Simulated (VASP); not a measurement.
# Al (Fm-3m) in VASP: elastic constants with PBE+D3(BJ)

Aim: the elastic constants of Al with PBE+D3(BJ).

All numbers are computed with VASP 6.6.1; they aren't measurements. Logs are shortened: lines on timing, memory, paths and dates and some standing lists are left out, and cuts for length are marked.

## (1) The cell of the first run

It takes space group Fm-3m (No. 225, cubic). Conventional cell: a = 3.791 Å, b = 3.791 Å, c = 3.791 Å, α = 90.00°, β = 90.00°, γ = 90.00°. Al (site symmetry m-3m) has 12 Al at 2.68 Å within 3.5 Å.

## (2) Elastic constants, PBE+D3(BJ)

The input, INCAR:

```
  ALGO = Normal
  EDIFF = 1E-8
  ENCUT = 500
  GGA = PE
  GGA_COMPAT = False
  IBRION = 6
  ISIF = 3
  ISMEAR = -1
  IVDW = 12
  LASPH = True
  LCHARG = False
  LREAL = False
  LWAVE = False
  NBANDS = 8
  NELM = 120
  NFREE = 2
  NSW = 1
  POTIM = 0.015
  PREC = Accurate
  SIGMA = 0.15
```

The input, KPOINTS:

```
k-points
0
Gamma
  20 20 20
```

The input, POSCAR:

```
Al
1.0
    0.0000000000      1.8953341081      1.8953341081
    1.8953341081      0.0000000000      1.8953341081
    1.8953341081      1.8953341081      0.0000000000
Al
1
Direct
    0.0000000000      0.0000000000      0.0000000000
```

Potentials or basis: VASP PAW PBE potentials, release 64 (Al).

On the command line:

```bash
$ cat potpaw_PBE.64/Al/POTCAR > POTCAR
$ mpirun -np 1 vasp_std > vasp.out
```

OUTCAR:

```text
EDIFF = 1E-8
   ENCUT = 500
   GGA = PE
   IBRION = 6
   ISIF = 3
   ISMEAR = -1
   IVDW = 12
   LASPH = True
   LREAL = False
   NELM = 120
   NFREE = 2
   NSW = 1
   POTIM = 0.015
   PREC = Accurate
 IVDW          = 12

 ion  position               nearest neighbor table
   1  0.000  0.000  0.000-

  LATTYP: Found a face centered cubic cell.
 ALAT       =     3.7906682162

  Lattice vectors:

 A1 = (   0.0000000000,   1.8953341081,   1.8953341081)
 A2 = (   1.8953341081,   0.0000000000,   1.8953341081)
 A3 = (   1.8953341081,   1.8953341081,   0.0000000000)

Analysis of symmetry for initial positions (statically):
=====================================================================
 Subroutine PRICEL returns:
 Original cell was already a primitive cell.

 Routine SETGRP: Setting up the symmetry group for a
 face centered cubic supercell.

 Subroutine GETGRP returns: Found 48 space group operations
 (whereof 48 operations were pure point group operations)
 out of a pool of 48 trial point group operations.

The static configuration has the point symmetry O_h .

Analysis of symmetry for dynamics (positions and initial velocities):
=====================================================================
 Subroutine PRICEL returns:
 Original cell was already a primitive cell.

 Routine SETGRP: Setting up the symmetry group for a
 face centered cubic supercell.

 Subroutine GETGRP returns: Found 48 space group operations
 (whereof 48 operations were pure point group operations)
 out of a pool of 48 trial point group operations.

The dynamic configuration has the point symmetry O_h .

 Subroutine INISYM returns: Found 48 space group operations
 (whereof 48 operations are pure point group operations),
 and found     1 'primitive' translations

----------------------------------------------------------------------------------------

                                     Primitive cell

  volume of cell :      13.6172

  direct lattice vectors                    reciprocal lattice vectors
     0.000000000  1.895334108  1.895334108    -0.263805731  0.263805731  0.263805731
     1.895334108  0.000000000  1.895334108     0.263805731 -0.263805731  0.263805731
     1.895334108  1.895334108  0.000000000     0.263805731  0.263805731 -0.263805731

  length of vectors
     2.680407201  2.680407201  2.680407201     0.456924930  0.456924930  0.456924930

  position of ions in fractional coordinates (direct lattice)
     0.000000000  0.000000000  0.000000000

  ion indices of the primitive-cell ions
   primitive index   ion index
                 1           1

----------------------------------------------------------------------------------------

 KPOINTS: k-points

Automatic generation of k-mesh.
 Grid dimensions read from file:
 generate k-points for:   20   20   20

 Generating k-lattice:

  Cartesian coordinates                     Fractional coordinates (reciprocal lattice)
    -0.013190287  0.013190287  0.013190287     0.050000000  0.000000000  0.000000000
     0.013190287 -0.013190287  0.013190287     0.000000000  0.050000000  0.000000000
     0.013190287  0.013190287 -0.013190287     0.000000000  0.000000000  0.050000000

  Length of vectors
     0.022846246  0.022846246  0.022846246

  Shift w.r.t. Gamma in fractional coordinates (k-lattice)
     0.000000000  0.000000000  0.000000000

 Subroutine IBZKPT returns following result:
 ===========================================

 Found    256 irreducible k-points:

 Following reciprocal coordinates:
            Coordinates               Weight
[... 68 lines left out ...]
   GGA     = PE    functional components
   LHFCALC =     F    Hartree Fock is set to
   AEXX    =    0.0000 exact exchange contribution
   IVDW    =    12    specifies the selected vdW correction
   LEPSILON=     F    determine dielectric tensor
   LRPA    =     F    only Hartree local field effects (RPA)
 finite differences with symmetry
 non-spin polarized calculation
  energy-cutoff  :      500.00
  volume of cell :       13.62
 maximum number of plane-waves:       360
   NGX =  9   NGY =  9   NGZ =  9

--------------------------------------- Ionic step        1  -------------------------------------------

 number of electron       3.0000000 magnetization

 Free energy of the ion-electron system (eV)
  ---------------------------------------------------
  ext. energy  EPLUGINS =         0.00000000
  ---------------------------------------------------
  free energy    TOTEN  =        -3.58672800 eV

  energy without entropy =       -3.56187400  energy(sigma->0) =       -3.57430100

------------------------ aborting loop because EDIFF is reached ----------------------------------------

 Edisp (eV)   -0.41080

 E8    (eV) :    -0.1843
[... 102 lines left out ...]
  FREE ENERGIE OF THE ION-ELECTRON SYSTEM (eV)
  ---------------------------------------------------
  free  energy   TOTEN  =        -3.9723664920 eV

  energy  without entropy=       -3.9480582668  energy(sigma->0) =       -3.96021238

 E-fermi :   9.9812     XC(G=0): -10.8553

 val. band max:        9.9341356101   @ k =  -0.3000  -0.8000  -0.5000
 cond. band min:       9.9958596494   @ k =  -0.3000   0.4500   0.1500
 fundamental gap:      0.0617240393
 Fermi energy:         9.9811666320

 k-point     1 :       0.0000    0.0000    0.0000
  band No.  band energies     occupation
      1      -2.4377      2.00000
      2      23.5095      0.00000
      3      23.6906      0.00000
      4      23.6906      0.00000
      5      26.5512      0.00000
      6      26.5512      0.00000
      7      26.6074      0.00000
      8      27.7934      0.00000
[... 243 lines left out ...]
 k-point    24 :      -0.3500    0.0500    0.0000
  band No.  band energies     occupation
      1       1.6800      2.00000
      2       9.3613      1.96842
      3      20.2029      0.00000
      4      23.0523      0.00000
      5      24.0455      0.00000
      6      24.9623      0.00000
      7      26.7128      0.00000
      8      29.4491      0.00000

 [... further k-points ...]

[... ionic steps 4 to 12 ...]

--------------------------------------- Ionic step       13  -------------------------------------------

 number of electron       3.0000000 magnetization

------------------------ aborting loop because EDIFF is reached ----------------------------------------
[... 73 lines left out ...]
--------------------------------------- Ionic step       15  -------------------------------------------

 number of electron       3.0000000 magnetization

 Free energy of the ion-electron system (eV)
  ---------------------------------------------------
  ext. energy  EPLUGINS =         0.00000000
  ---------------------------------------------------
  free energy    TOTEN  =        -3.58672801 eV

  energy without entropy =       -3.56187401  energy(sigma->0) =       -3.57430101

 E-fermi :  10.1568     XC(G=0): -10.9125

 val. band max:       10.1481361281   @ k =  -0.3500   0.4000   0.0500
 cond. band min:      10.1622575409   @ k =  -0.4500   0.4000   0.0500
 fundamental gap:      0.0141214128
 Fermi energy:        10.1567854865

 k-point     1 :       0.0000    0.0000    0.0000
  band No.  band energies     occupation
      1      -2.3719      2.00000
      2      23.8965      0.00000
      3      23.8965      0.00000
      4      23.8965      0.00000
      5      26.9688      0.00000
      6      26.9688      0.00000
      7      26.9688      0.00000
      8      28.0869      0.00000
[... 285 lines left out ...]
  FREE ENERGIE OF THE ION-ELECTRON SYSTEM (eV)
  ---------------------------------------------------
  free  energy   TOTEN  =        -3.9975326347 eV

  energy  without entropy=       -3.9726786338  energy(sigma->0) =       -3.98510563

 INTERNAL STRAIN TENSORS FROM STRAINED CELLS
 ============================================

 INTERNAL STRAIN TENSOR FOR ION    1 for displacements in x,y,z  (eV/Angst):
          X           Y           Z          XY          YZ          ZX
  --------------------------------------------------------------------------------
  x     0.00000    -0.00000     0.00000     0.00000     0.00000     0.00000
  y    -0.00000     0.00000    -0.00000     0.00000     0.00000     0.00000
  z     0.00000     0.00000     0.00000     0.00000    -0.00000     0.00000

 INTERNAL STRAIN TENSORS FROM DISPLACED ATOMS
 ============================================

 INTERNAL STRAIN TENSOR FOR ION    1 for displacements in x,y,z  (eV/Angst):
          X           Y           Z          XY          YZ          ZX
  --------------------------------------------------------------------------------
  x     0.00000     0.00000     0.00000     0.00000     0.00000     0.00000
  y     0.00000     0.00000     0.00000     0.00000     0.00000     0.00000
  z     0.00000     0.00000     0.00000     0.00000     0.00000     0.00000

 Eigenvectors and eigenvalues of the dynamical matrix
 ----------------------------------------------------

   1 f/i=    0.000000 THz     0.000000 2PiTHz    0.000000 cm-1     0.000000 meV
             X         Y         Z           dx          dy          dz
      0.000000  0.000000  0.000000     1.000000    0.000000    0.000000

   2 f/i=    0.000000 THz     0.000000 2PiTHz    0.000000 cm-1     0.000000 meV
             X         Y         Z           dx          dy          dz
      0.000000  0.000000  0.000000     0.000000    1.000000    0.000000

   3 f/i=    0.000000 THz     0.000000 2PiTHz    0.000000 cm-1     0.000000 meV
             X         Y         Z           dx          dy          dz
      0.000000  0.000000  0.000000     0.000000    0.000000    1.000000

--------------------------------------------------------------------------------------------------------

 ELASTIC MODULI CONTR FROM IONIC RELAXATION (kBar)
 Direction    XX          YY          ZZ          XY          YZ          ZX
 --------------------------------------------------------------------------------
 XX           0.0000      0.0000      0.0000      0.0000      0.0000      0.0000
 YY           0.0000      0.0000      0.0000      0.0000      0.0000      0.0000
 ZZ           0.0000      0.0000      0.0000      0.0000      0.0000      0.0000
 XY           0.0000      0.0000      0.0000      0.0000      0.0000      0.0000
 YZ           0.0000      0.0000      0.0000      0.0000      0.0000      0.0000
 ZX           0.0000      0.0000      0.0000      0.0000      0.0000      0.0000
 --------------------------------------------------------------------------------

 TOTAL ELASTIC MODULI (kBar)
 Direction    XX          YY          ZZ          XY          YZ          ZX
 --------------------------------------------------------------------------------
 XX        2140.1837   1062.4204   1062.4204      0.0000     -0.0000     -0.0000
 YY        1062.4204   2140.1837   1062.4204     -0.0000      0.0000      0.0000
 ZZ        1062.4204   1062.4204   2140.1837     -0.0000      0.0000     -0.0000
 XY           0.0000     -0.0000     -0.0000    902.3869      0.0000     -0.0000
 YZ          -0.0000      0.0000      0.0000      0.0000    902.3869      0.0000
 ZX          -0.0000      0.0000     -0.0000     -0.0000      0.0000    902.3869
 --------------------------------------------------------------------------------
```

It took 11 min on 1 thread of Intel Xeon 8481C, shared host; peak memory 0.42 GiB.

Results:

| Property | Result |
| --- | --- |
| Elastic constants C11, C12, C44 | 232, 124, 90 GPa |
| Voigt bulk modulus | 160 GPa |
| Dispersion energy per atom | -0.411 eV |

Elastic tensor in Voigt notation (GPa, in the Cartesian axes of the cell as first typed):
```
232 124 124   0   0   0
124 232 124   0   0   0
124 124 232   0   0   0
  0   0   0  90   0   0
  0   0   0   0  90   0
  0   0   0   0   0  90
```

Clamped-ion elastic tensor (GPa):
```
232 124 124   0   0   0
124 232 124   0   0   0
124 124 232   0   0   0
  0   0   0  90   0   0
  0   0   0   0  90   0
  0   0   0   0   0  90
```

Pressure term: the cell is under a pressure of 18.0 GPa, the mean of the first three numbers on the first "in kB" line of OUTCAR. By convention, VASP's IBRION = 6 tables give the curvature of the energy in logarithmic strain, while the moduli and stability follow from the slopes of stress against strain. In a stressed cell the two differ by the pressure in the nine constants of the upper-left block (C11, C12, …, C33). So 18.0 GPa was added to those nine, and the others, such as C44, are unchanged. That makes C11 232 GPa in place of 214, and the Voigt bulk modulus 160 GPa in place of 142. The table in the OUTCAR excerpt is as VASP printed it.

Caveat: the cell is under stress, which shifts elastic constants.
